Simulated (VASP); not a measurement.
# Cr (Im-3m) in VASP: further runs

Runs on Cr. Level: PBE. Tasks: single point, relaxation of cell and atoms.

Everything below comes from runs of VASP 6.6.1. Logs are shortened: lines on timing, memory, paths and dates and some standing lists are left out, and cuts for length are marked.

### Step 1. The cell of the first run

Symmetry: Im-3m, No. 229, cubic system. The conventional cell has a = 2.848 Å, b = 2.848 Å, c = 2.848 Å, α = 90.00°, β = 90.00°, γ = 90.00°. Cr (site symmetry m-3m) has 14 Cr at 2.47 to 2.85 Å within 3.3 Å.

### Step 2. Single point, PBE

File INCAR:

```
PREC     = Accurate       # precision mode
ENCUT    = 520            # plane-wave cutoff, eV
EDIFF    = 1E-6           # SCF threshold, eV
ISMEAR   = -1             # smearing method
SIGMA    = 0.08           # smearing width, eV
LREAL    = F              # projectors in reciprocal space
LASPH    = T              # aspherical terms in the spheres
NELM     = 100            # most SCF steps
ALGO     = Normal         # electronic algorithm
ISIF     = 2              # what is computed and relaxed
LWAVE    = F              # write WAVECAR
LCHARG   = F              # write CHGCAR
GGA      = PE             # functional
NBANDS   = 12             # bands
```

File KPOINTS:

```
Automatic mesh
0
Gamma
  21 21 21
```

File POSCAR:

```
Cr
1.0
   -1.4242443870      1.4242443870      1.4242443870
    1.4242443870     -1.4242443870      1.4242443870
    1.4242443870      1.4242443870     -1.4242443870
Cr
1
Direct
    0.0000000000      0.0000000000      0.0000000000
```

Potentials or basis: VASP PAW PBE potentials, release 64 (Cr_pv).

Launch:

```bash
$ cat potpaw_PBE.64/Cr_pv/POTCAR > POTCAR
$ mpirun -np 1 vasp_std > vasp.out
```

OUTCAR:

```text
PREC = Accurate
   ENCUT = 520
   EDIFF = 1E-6
   ISMEAR = -1
   LREAL = F
   LASPH = T
   NELM = 100
   ISIF = 2
   GGA = PE

 ion  position               nearest neighbor table
   1  0.000  0.000  0.000-

  LATTYP: Found a body centered cubic cell.
 ALAT       =     2.8484887740

  Lattice vectors:

 A1 = (  -1.4242443870,   1.4242443870,   1.4242443870)
 A2 = (   1.4242443870,  -1.4242443870,   1.4242443870)
 A3 = (   1.4242443870,   1.4242443870,  -1.4242443870)

Analysis of symmetry for initial positions (statically):
=====================================================================
 Subroutine PRICEL returns:
 Original cell was already a primitive cell.

 Routine SETGRP: Setting up the symmetry group for a
 body centered cubic supercell.

 Subroutine GETGRP returns: Found 48 space group operations
 (whereof 48 operations were pure point group operations)
 out of a pool of 48 trial point group operations.

The static configuration has the point symmetry O_h .

Analysis of symmetry for dynamics (positions and initial velocities):
=====================================================================
 Subroutine PRICEL returns:
 Original cell was already a primitive cell.

 Routine SETGRP: Setting up the symmetry group for a
 body centered cubic supercell.

 Subroutine GETGRP returns: Found 48 space group operations
 (whereof 48 operations were pure point group operations)
 out of a pool of 48 trial point group operations.

The dynamic configuration has the point symmetry O_h .

 Subroutine INISYM returns: Found 48 space group operations
 (whereof 48 operations are pure point group operations),
 and found     1 'primitive' translations

----------------------------------------------------------------------------------------

                                     Primitive cell

  volume of cell :      11.5562

  direct lattice vectors                    reciprocal lattice vectors
    -1.424244387  1.424244387  1.424244387     0.000000000  0.351063346  0.351063346
     1.424244387 -1.424244387  1.424244387     0.351063346  0.000000000  0.351063346
     1.424244387  1.424244387 -1.424244387     0.351063346  0.351063346  0.000000000

  length of vectors
     2.466863641  2.466863641  2.466863641     0.496478545  0.496478545  0.496478545

  position of ions in fractional coordinates (direct lattice)
     0.000000000  0.000000000  0.000000000

  ion indices of the primitive-cell ions
   primitive index   ion index
                 1           1

----------------------------------------------------------------------------------------

 KPOINTS: Automatic mesh

Automatic generation of k-mesh.
 Grid dimensions read from file:
 generate k-points for:   21   21   21

 Generating k-lattice:

  Cartesian coordinates                     Fractional coordinates (reciprocal lattice)
     0.000000000  0.016717302  0.016717302     0.047619048  0.000000000  0.000000000
     0.016717302  0.000000000  0.016717302     0.000000000  0.047619048  0.000000000
     0.016717302  0.016717302  0.000000000     0.000000000  0.000000000  0.047619048

  Length of vectors
     0.023641835  0.023641835  0.023641835

  Shift w.r.t. Gamma in fractional coordinates (k-lattice)
     0.000000000  0.000000000  0.000000000

 Subroutine IBZKPT returns following result:
 ===========================================

 Found    286 irreducible k-points:

 Following reciprocal coordinates:
            Coordinates               Weight
  0.000000  0.000000  0.000000      1.000000
  0.047619  0.000000  0.000000     12.000000
  0.095238  0.000000  0.000000     12.000000
  0.142857  0.000000  0.000000     12.000000
  0.190476  0.000000  0.000000     12.000000
  0.238095  0.000000  0.000000     12.000000
[... 16 lines left out ...]
  0.142857  0.095238  0.000000     48.000000
  0.190476  0.095238  0.000000     48.000000
 [... further k-points ...]
   k-points           NKPTS =    286   k-points in BZ     NKDIM =    286   number of bands    NBANDS=     12
   number of dos      NEDOS =    301   number of ions     NIONS =      1
   total plane-waves  NPLWV =   5832
   dimension x,y,z NGX =    18 NGY =   18 NGZ =   18
   dimension x,y,z NGXF=    36 NGYF=   36 NGZF=   36
   ions per type =               1
   NGX,Y,Z   is equivalent  to a cutoff of  12.13, 12.13, 12.13 a.u.
   NGXF,Y,Z  is equivalent  to a cutoff of  24.26, 24.26, 24.26 a.u.
 SYSTEM =  unknown system
   PREC   = accura    normal or accurate (medium, high low for compatibility)
   ISTART =      0    job   : 0-new  1-cont  2-samecut
   ICHARG =      2    charge: 1-file 2-atom 10-const
   ISPIN  =      1    spin polarized calculation?
   LNONCOLLINEAR =      F non collinear calculations
   LSORBIT =      F    spin-orbit coupling
   LASPH  =      T    aspherical Exc in radial PAW
   ENCUT  =  520.0 eV  38.22 Ry    6.18 a.u.   4.59  4.59  4.59*2*pi/ulx,y,z
   NELM   =    100;   NELMIN=  2; NELMDL= -5     # of ELM steps
   EDIFF  = 0.1E-05   stopping-criterion for ELM
   LREAL  =      F    real-space projection
   EDIFFG = 0.1E-04   stopping-criterion for IOM
   NSW    =      0    number of steps for IOM
   IBRION =     -1    ionic relax: 0-MD 1-quasi-New 2-CG
   NFREE  =      0    steps in history (QN), initial steepest desc. (CG)
   ISIF   =      2    stress and relaxation
   ISYM   =      2    0-nonsym 1-usesym 2-fastsym
   POTIM  = 0.5000    time-step for ionic-motion
   TEBEG  =    0.0;   TEEND  =   0.0 temperature during run
   PSTRESS=    0.0 pullay stress
   NELECT =      12.0000    total number of electrons
   NUPDOWN=      -1.0000    fix difference up-down
   EMIN   =  10.00;   EMAX   =-10.00  energy-range for DOS
   EFERMI =   0.00;   METHOD = LEGACY
   ISMEAR =    -1;   SIGMA  =   0.08  broadening in eV -4-tet -1-fermi 0-gaus
   EFERMI_NEDOS =   21; number of points for ismear=-14 and -15
   IALGO  =     38    algorithm
   IMIX   =      4    mixing-type and parameters
     AMIX     =   0.40;   BMIX     =  1.00
     AMIX_MAG =   1.60;   BMIX_MAG =  1.00
  volume/ion in A,a.u.               =      11.56        77.98
  Fermi-wavevector in a.u.,A,eV,Ry     =   1.657795  3.132778 37.392661  2.748283
  Thomas-Fermi vector in A             =   2.745486
   LORBIT       =      0    0 simple, 1 ext, 2 COOP (PROOUT), +10 PAW based schemes
   GGA     = PE    functional components
   LHFCALC =     F    Hartree Fock is set to
   AEXX    =    0.0000 exact exchange contribution
   IVDW    =     0    specifies the selected vdW correction
   LEPSILON=     F    determine dielectric tensor
   LRPA    =     F    only Hartree local field effects (RPA)
 non-spin polarized calculation
  energy-cutoff  :      520.00
  volume of cell :       11.56
 maximum number of plane-waves:       325
   NGX =  9   NGY =  9   NGZ =  9

 number of electron      11.9999993 magnetization

 Free energy of the ion-electron system (eV)
  ---------------------------------------------------
  ext. energy  EPLUGINS =         0.00000000
  ---------------------------------------------------
  free energy    TOTEN  =        -9.52298661 eV

  energy without entropy =       -9.50710993  energy(sigma->0) =       -9.51504827

 E-fermi :  10.9744     XC(G=0): -13.6715

 val. band max:       10.9644545126   @ k =  -0.4286   0.4286   0.0476
 cond. band min:      10.9844422302   @ k =  -0.1905   0.2381   0.0952
 fundamental gap:      0.0199877176
 Fermi energy:        10.9744478484

 k-point     1 :       0.0000    0.0000    0.0000
  band No.  band energies     occupation
      1     -31.7632      2.00000
      2     -31.7632      2.00000
      3     -31.7632      2.00000
      4       3.1106      2.00000
      5      10.0539      1.99998
      6      10.0539      1.99998
      7      10.0539      1.99998
      8      12.1062      0.00000
      9      12.1062      0.00000
     10      18.0699      0.00000
     11      33.2650      0.00000
     12      33.2650      0.00000

 k-point     2 :       0.0476    0.0000    0.0000
  band No.  band energies     occupation
      1     -31.7844      2.00000
      2     -31.7697      2.00000
      3     -31.7633      2.00000
      4       3.2106      2.00000
      5      10.0151      1.99999
      6      10.0480      1.99998
      7      10.1215      1.99995
      8      12.0617      0.00000
      9      12.1089      0.00000
     10      18.0699      0.00000
     11      33.0284      0.00000
     12      33.2394      0.00000

 k-point     3 :       0.0952    0.0000    0.0000
  band No.  band energies     occupation
      1     -31.8461      2.00000
      2     -31.7886      2.00000
      3     -31.7637      2.00000
      4       3.5044      2.00000
      5       9.9034      2.00000
      6      10.0219      1.99999
      7      10.3209      1.99943
      8      11.9499      0.00001
      9      12.1177      0.00000
     10      18.0698      0.00000
     11      32.3463      0.00000
     12      33.1042      0.00000

 k-point     4 :       0.1429    0.0000    0.0000
  band No.  band energies     occupation
      1     -31.9419      2.00000
      2     -31.8182      2.00000
      3     -31.7642      2.00000
      4       3.9724      2.00000
      5       9.7325      2.00000
      6       9.9567      1.99999
      7      10.6424      1.96898
      8      11.8272      0.00005
      9      12.1352      0.00000
     10      18.0697      0.00000
     11      31.2701      0.00000
     12      32.7291      0.00000

 k-point     5 :       0.1905    0.0000    0.0000
  band No.  band energies     occupation
      1     -32.0626      2.00000
      2     -31.8556      2.00000
      3     -31.7650      2.00000
      4       4.5765      2.00000
      5       9.5215      2.00000
      6       9.8483      2.00000
      7      11.0689      0.46980
      8      11.7562      0.00011
      9      12.1637      0.00000
     10      18.0696      0.00000
     11      29.8631      0.00000
     12      32.0596      0.00000
[... 228 lines left out ...]
      1     -32.6703      2.00000
      2     -32.0568      2.00000
      3     -31.7776      2.00000
      4       6.5947      2.00000
      5       8.5209      2.00000
      6      11.6439      0.00046
      7      12.0914      0.00000
      8      12.6825      0.00000
      9      14.0454      0.00000
     10      18.0630      0.00000
     11      20.8754      0.00000
     12      27.9554      0.00000

 k-point    22 :       0.0952    0.0952    0.0000
  band No.  band energies     occupation
      1     -31.9946      2.00000
      2     -31.8171      2.00000
      3     -31.7834      2.00000
      4       4.2441      2.00000
      5       9.7109      2.00000
      6       9.7976      2.00000
      7      10.8788      1.53569
      8      11.7263      0.00017
      9      12.1905      0.00000
     10      18.0697      0.00000
     11      30.9581      0.00000
     12      32.0618      0.00000

 k-point    23 :       0.1429    0.0952    0.0000
  band No.  band energies     occupation
      1     -32.1042      2.00000
      2     -31.8527      2.00000
      3     -31.7896      2.00000
      4       4.8340      2.00000
      5       9.5213      2.00000
      6       9.6513      2.00000
      7      11.3303      0.02312
      8      11.6430      0.00047
      9      12.2527      0.00000
     10      18.0695      0.00000
     11      29.7947      0.00000
     12      31.1697      0.00000

 k-point    24 :       0.1905    0.0952    0.0000
  band No.  band energies     occupation
      1     -32.2242      2.00000
      2     -31.8984      2.00000
      3     -31.7927      2.00000
      4       5.4957      2.00000
      5       9.2941      2.00000
      6       9.5284      2.00000
      7      11.6328      0.00053
      8      11.8699      0.00003
      9      12.3232      0.00000
     10      18.0692      0.00000
     11      28.2771      0.00000
     12      30.2874      0.00000

 [... further k-points ...]
[... 5 lines left out ...]
  --------------------------------------------------------------------------------------
  -------------------------------------------------------------------------------------
  Total       -0.0356259     -0.0356259     -0.0356259      0.0000000     -0.0000000     -0.0000000
  in kB       -4.9392728     -4.9392728     -4.9392728      0.0000000     -0.0000000     -0.0000000
  external PRESSURE =      -4.9392728 kB  Pullay stress =       0.0000000 kB

 VOLUME and BASIS-vectors are now :
 -----------------------------------------------------------------------------
  energy-cutoff  :      520.00
  volume of cell :       11.56
      direct lattice vectors                 reciprocal lattice vectors
    -1.424244387  1.424244387  1.424244387     0.000000000  0.351063346  0.351063346
     1.424244387 -1.424244387  1.424244387     0.351063346  0.000000000  0.351063346
     1.424244387  1.424244387 -1.424244387     0.351063346  0.351063346  0.000000000

 POSITION                                       TOTAL-FORCE (eV/Angst)
 -----------------------------------------------------------------------------------
      0.00000      0.00000      0.00000         0.000000      0.000000      0.000000
 -----------------------------------------------------------------------------------
    total drift:                                0.000000     -0.000000      0.000000

  FREE ENERGIE OF THE ION-ELECTRON SYSTEM (eV)
  ---------------------------------------------------
  free  energy   TOTEN  =        -9.5229866070 eV

  energy  without entropy=       -9.5071099343  energy(sigma->0) =       -9.51504827
```

It took 16 s on 1 thread of AMD EPYC 9R45 (Zen 5), shared host; peak memory 0.12 GiB.

Results:

```
Free energy            : -9.5230 eV
Pressure               : -0.5 GPa
Band gap on the k mesh : zero (band 6 reaches 13.34 eV, above the bottom of band 7 at 10.05 eV)
```

Levels at points of the mesh, in eV from the Fermi level:
```tsv
k point	band 3	band 4	band 5	band 6	band 7	band 8	band 9	band 10
(0.00, 0.00, 0.00)	-42.74	-7.86	-0.92	-0.92	-0.92	1.13	1.13	7.10
```

Caveat: the run has no spin polarisation.

### Step 3. Single point, PBE

File INCAR:

```
SYSTEM = Cr
PREC = Accurate
ENCUT = 520
EDIFF = 1E-6
ISMEAR = -1
SIGMA = 0.08
LREAL = .FALSE.
LASPH = .TRUE.
NELM = 100
ALGO = Normal
ISIF = 2
LWAVE = .FALSE.
LCHARG = .FALSE.
GGA = PE
NBANDS = 12
```

File KPOINTS:

```
regular mesh
0
G
  21 21 21
  0 0 0
```

POSCAR is that of step 2.

Potentials or basis: VASP PAW PBE potentials, release 64 (Cr_pv).

Launch:

```bash
$ cat potpaw_PBE.64/Cr_pv/POTCAR > POTCAR
$ mpirun -np 1 vasp_std > vasp.out
```

Wall time 16 s (1 thread of AMD EPYC 9R45 (Zen 5), shared host); peak memory 0.12 GiB.

It converged, with:

```yaml
Free_energy: -9.5230 eV
Pressure: -0.5 GPa
Band_gap_on_the_k_mesh: zero (band 6 reaches 13.34 eV, above the bottom of band 7 at 10.05 eV)
```

Levels at points of the mesh, in eV from the Fermi level:
```
           k point  band 4  band 5  band 6  band 7  band 8  band 9
(0.00, 0.00, 0.00)   -7.86   -0.92   -0.92   -0.92    1.13    1.13
```

Caveat: the run has no spin polarisation. Spin polarisation is off, so any magnetic state and its effect on volume and gap are missing.

### Step 4. Relaxation of cell and atoms, PBE

This run uses another cell than the first one, of 11.76 Å³/atom, 1.018 times its volume.

File INCAR:

```
SYSTEM = Cr
PREC     = Accurate       ! precision mode
ENCUT    = 600            ! plane-wave cutoff, eV
EDIFF    = 1E-6           ! SCF threshold, eV
ISMEAR   = -1             ! smearing method
SIGMA    = 0.08           ! smearing width, eV
LREAL    = .False.        ! projectors in reciprocal space
LASPH    = .True.         ! aspherical terms in the spheres
NELM     = 60             ! most SCF steps
ALGO     = Normal         ! electronic algorithm
ISIF     = 3              ! what is computed and relaxed
LWAVE    = .False.        ! write WAVECAR
LCHARG   = .False.        ! write CHGCAR
GGA      = PE             ! functional
IBRION   = 2              ! ionic algorithm
NSW      = 60             ! ionic steps
EDIFFG   = -0.005         ! ionic threshold
```

File KPOINTS:

```
regular mesh
0
Gamma
  21 21 21
  0 0 0
```

File POSCAR:

```
Cr
1.0
   -1.4326509582      1.4326509582      1.4326509582
    1.4326509582     -1.4326509582      1.4326509582
    1.4326509582      1.4326509582     -1.4326509582
Cr
1
Direct
    0.0000000000      0.0000000000      0.0000000000
```

Launch:

```bash
$ cat potpaw_PBE.64/Cr_pv/POTCAR > POTCAR
$ mpirun -np 1 vasp_std > vasp.out
```

It took 38 s on 1 thread of AMD EPYC 9R45 (Zen 5), shared host; peak memory 0.14 GiB.

The run converged. Its results:

```
Free energy                            : -9.5230 eV
Relaxed volume                         : 11.53 Å³/atom
Relaxed cell                           : a = 2.465 Å, b = 2.465 Å, c = 2.465 Å, α = 109.47°, β = 109.47°, γ = 109.47°
Space group after relaxing (to 0.05 Å) : Im-3m (No. 229)
Energy gained by relaxing              : 3.6 meV/atom
Ionic steps                            : 3
Pressure after relaxing                : -0.1 GPa
Band gap on the k mesh                 : zero (band 6 reaches 13.37 eV, above the bottom of band 7 at 10.08 eV)
```

Step by step:
```tsv
step	energy change (eV)	largest force (eV/Å)	pressure (GPa)	volume (Å³)
1	0.0000	0.0000	-4.88	11.76
2	0.0065	0.0000	8.98	11.16
3	-0.0036	0.0000	-0.06	11.53
```

Final structure:
```xyz
1
Lattice="-1.4233 1.4233 1.4233 1.4233 -1.4233 1.4233 1.4233 1.4233 -1.4233" Properties=species:S:1:pos:R:3 pbc="T T T"
Cr    0.0000    0.0000    0.0000
```

Levels at points of the mesh, in eV from the Fermi level:
| k point | band 4 | band 5 | band 6 | band 7 | band 8 | band 9 |
| --- | --- | --- | --- | --- | --- | --- |
| (0.00, 0.00, 0.00) | -7.87 | -0.92 | -0.92 | -0.92 | 1.13 | 1.13 |

Caveat: the run has no spin polarisation.

### Step 5. Single point, PBE (volume scaled by 0.4)

File INCAR:

```
  ALGO = Normal
  EDIFF = 1E-6
  ENCUT = 520
  GGA = PE
  ISIF = 2
  ISMEAR = -1
  LASPH = True
  LCHARG = False
  LREAL = False
  LWAVE = False
  NBANDS = 12
  NELM = 80
  PREC = Accurate
  SIGMA = 0.08
```

File KPOINTS:

```
k-points
0
Gamma
  21 21 21
```

File POSCAR:

```
Cr
1.0
   -1.0493922367      1.0493922367      1.0493922367
    1.0493922367     -1.0493922367      1.0493922367
    1.0493922367      1.0493922367     -1.0493922367
Cr
1
Direct
    0.0000000000      0.0000000000      0.0000000000
```

Launch:

```bash
$ cat potpaw_PBE.64/Cr_pv/POTCAR > POTCAR
$ mpirun -np 1 vasp_std > vasp.out
```

Run time: 9.4 s. Hardware: 1 thread of Intel Xeon Platinum 8259CL at 2.50GHz (Skylake/Cascade Lake), shared host; peak memory 0.12 GiB.

The run converged, but its numbers aren't listed here, since they failed a check.

Caveat: the cell differs from its parent crystal (volume scaled by 0.4); the run has no spin polarisation.
